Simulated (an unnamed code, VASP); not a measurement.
## MgO: VASP beside the unnamed code

File INCAR:

```
SYSTEM = MgO
PREC     = Accurate       ! precision mode
ENCUT    = 520            ! plane-wave cutoff, eV
EDIFF    = 1E-6           ! SCF threshold, eV
ISMEAR   = 0              ! smearing method
SIGMA    = 0.02           ! smearing width, eV
LREAL    = .FALSE.        ! projectors in reciprocal space
LASPH    = .TRUE.         ! aspherical terms in the spheres
NELM     = 120            ! most SCF steps
ALGO     = Normal         ! electronic algorithm
ISIF     = 2              ! what is computed and relaxed
LWAVE    = .FALSE.        ! write WAVECAR
LCHARG   = .FALSE.        ! write CHGCAR
LDIPOL   = .TRUE.       
IDIPOL   = 3            
DIPOL    = 0.5 0.5 0.500
NBANDS   = 11             ! bands
GGA_COMPAT= .FALSE.      
NELMDL   = -8
```

KPOINTS

```
regular mesh
0
G
  9 9 1
  0 0 0
```

Contents of POSCAR:

```
MgO
1.0
    3.2080000000      0.0000000000      0.0000000000
   -1.6040000000      2.7782094953      0.0000000000
    0.0000000000      0.0000000000     28.0000000000
Mg O
1 1
Direct
    0.3333333333      0.6666666667      0.5076607143
    0.6666666667      0.3333333333      0.4923392857
```

Input for the unnamed code:

```yaml
crystal:
  lattice:
    - [3.208, 0.0, 0.0]
    - [-1.604, 2.7782094953, 0.0]
    - [0.0, 0.0, 28.0]
  atoms:
    - { symbol: Mg, position: [0.3333333333, 0.6666666667, 0.5076607143] }
    - { symbol: O, position: [0.6666666667, 0.3333333333, 0.4923392857] }
  periodic: [true, true, false]
basis:
  ecutwfc: 420
kpoints:
  mp_grid: { grid: [9, 9, 1] }
hamiltonian:
  xc: lda
scf:
  occupations: { method: gaussian, width: 0.02 }
output:
  forces: true
  stress: true
  eigenvalues: true
```

Alike in both runs: task single point; functional LDA; k mesh 9 × 9 × 1; occupations gaussian, width 0.02 eV; no spin polarisation.

```csv
,VASP,unnamed code
version,VASP 6.6.1,unnamed code
potentials or method,"VASP PAW LDA potentials, release 64 (Mg, O), cutoff 520 eV","scalar-relativistic, plane waves, PAW"
valence electrons in the cell,8,16
```

The unnamed code gave:

* gap on the k mesh at the Fermi level (eV): 2.26
* least direct gap on the mesh (eV): 2.28
* rms of the force components (eV/Å): 1.221

Q: Estimate VASP's values.

A: gap on the k mesh at the Fermi level (eV): 2.24; least direct gap on the mesh (eV): 2.26; rms of the force components (eV/Å): 1.237.

LDA's correlation is that of Perdew and Zunger in VASP and of Perdew and Wang (1992) in the unnamed code. Atom by atom the forces differ by 0.016 eV/Å (rms over components). VASP's potentials hold 8 valence electrons a cell and the unnamed code's 16, so a difference there can come from the potentials and not from the codes.

Run times:

|  | VASP | unnamed code |
| --- | --- | --- |
| wall time | not given | 0.68 s |
| run on | 1 core | 4 threads |
| processor | Intel Xeon Platinum 8559C (Emerald Rapids) | Intel Xeon 6975P-C (Granite Rapids) |
| launch command | `mpirun -np 1 vasp_std > vasp.out` | `dft run input.yaml --threads 4 --pin off --max-ram 12288MiB --backend cpu --events-out ev --progress --plain --runs-dir out` |

Each run was timed once on a shared host, so it is rough. A time includes anything else that the run computed. The unnamed code was a development build.
